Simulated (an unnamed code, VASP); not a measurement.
# Two plane-wave programs on RbBr

Contents of POSCAR:

```
RbBr
1.0
    0.0000000000      3.4608320474      3.4608320474
    3.4608320474      0.0000000000      3.4608320474
    3.4608320474      3.4608320474      0.0000000000
Rb Br
1 1
Direct
    0.0000000000      0.0000000000      0.0000000000
    0.5000000000      0.5000000000      0.5000000000
```

The input INCAR.step1:

```
SYSTEM = RbBr
PREC     = Accurate       ! precision mode
ENCUT    = 520            ! plane-wave cutoff, eV
EDIFF    = 1E-5           ! SCF threshold, eV
ISMEAR   = 0              ! smearing method
SIGMA    = 0.01           ! smearing width, eV
LREAL    = .False.        ! projectors in reciprocal space
LASPH    = .True.         ! aspherical terms in the spheres
NELM     = 80             ! most SCF steps
ALGO     = Normal         ! electronic algorithm
ISIF     = 2              ! what is computed and relaxed
LWAVE    = .True.         ! write WAVECAR
GGA      = PE             ! functional
NBANDS   = 15             ! bands
```

INCAR.step2

```
SYSTEM = RbBr
PREC     = Accurate       ! precision mode
ENCUT    = 520            ! plane-wave cutoff, eV
EDIFF    = 1E-6           ! SCF threshold, eV
ISMEAR   = 0              ! smearing method
SIGMA    = 0.01           ! smearing width, eV
LREAL    = .False.        ! projectors in reciprocal space
LASPH    = .True.         ! aspherical terms in the spheres
NELM     = 80             ! most SCF steps
ALGO     = Normal         ! electronic algorithm
ISIF     = 2              ! what is computed and relaxed
LWAVE    = .False.        ! write WAVECAR
LCHARG   = .True.         ! write CHGCAR
GGA      = PE             ! functional
LHFCALC  = .True.         ! exact exchange
AEXX     = 0.1            ! exact-exchange fraction
HFSCREEN = 0.1            ! screening, 1/A
PRECFOCK = Normal       
LELF     = .True.         ! ELF
LVHAR    = .True.       
ISTART   = 1            
NBANDS   = 15             ! bands
```

KPOINTS

```
regular mesh
0
Gamma
  4 4 4
  0 0 0
```

Input for the unnamed code:

```yaml
crystal:
  lattice:
    - [0.0, 3.4608320474, 3.4608320474]
    - [3.4608320474, 0.0, 3.4608320474]
    - [3.4608320474, 3.4608320474, 0.0]
  atoms:
    - { symbol: Rb, position: [0.0, 0.0, 0.0] }
    - { symbol: Br, position: [0.5, 0.5, 0.5] }
kpoints:
  mp_grid: { grid: [4, 4, 4] }
hamiltonian:
  xc: { exchange: pbe, correlation: pbe, exx: { coeff: 0.1, omega: 0.1 } }
scf:
  occupations: { method: fixed }
  n_extra_bands: 4
output:
  forces: true
  stress: true
  eigenvalues: true
```

Alike in both runs: task single point; functional PBE-based screened hybrid with a share of 0.1 of exact exchange and HFSCREEN = 0.1; k mesh 4 × 4 × 4; no spin polarisation.

|  | VASP | unnamed code |
| --- | --- | --- |
| version | VASP 6.6.1 | unnamed code |
| potentials or method | VASP PAW PBE potentials, release 64 (Rb_sv, Br) | plane waves |
| plane-wave cutoff (eV) | 520 | 420 |
| occupations | gaussian, width 0.01 eV | fixed |
| valence electrons in the cell | 16 | 16 |

The unnamed code gave:

| Quantity | Value |
| --- | --- |
| gap on the k mesh at the Fermi level (eV) | 4.88 |
| pressure (GPa) | 0.4 |

Question: Which values does VASP return?

Answer: gap on the k mesh at the Fermi level (eV): 4.88; pressure (GPa): 0.5.

VASP's potentials were made for PBE, not for PBE-based screened hybrid. The unnamed code's warnings: stress exchange threshold loose, stress scf threshold loose.

Run times:

- unnamed code: 10 s of wall time on 4 threads (processor not recorded), started by `dft run input.yaml --threads 4 --pin off --max-ram 3686MiB --backend cpu --events-out ev --progress --plain --runs-dir out`.

Each time is that of a single run on a host shared with other jobs, which can slow it. A run may also have computed things that aren't shown. The unnamed code was a development build. These times show the scale of the cost.
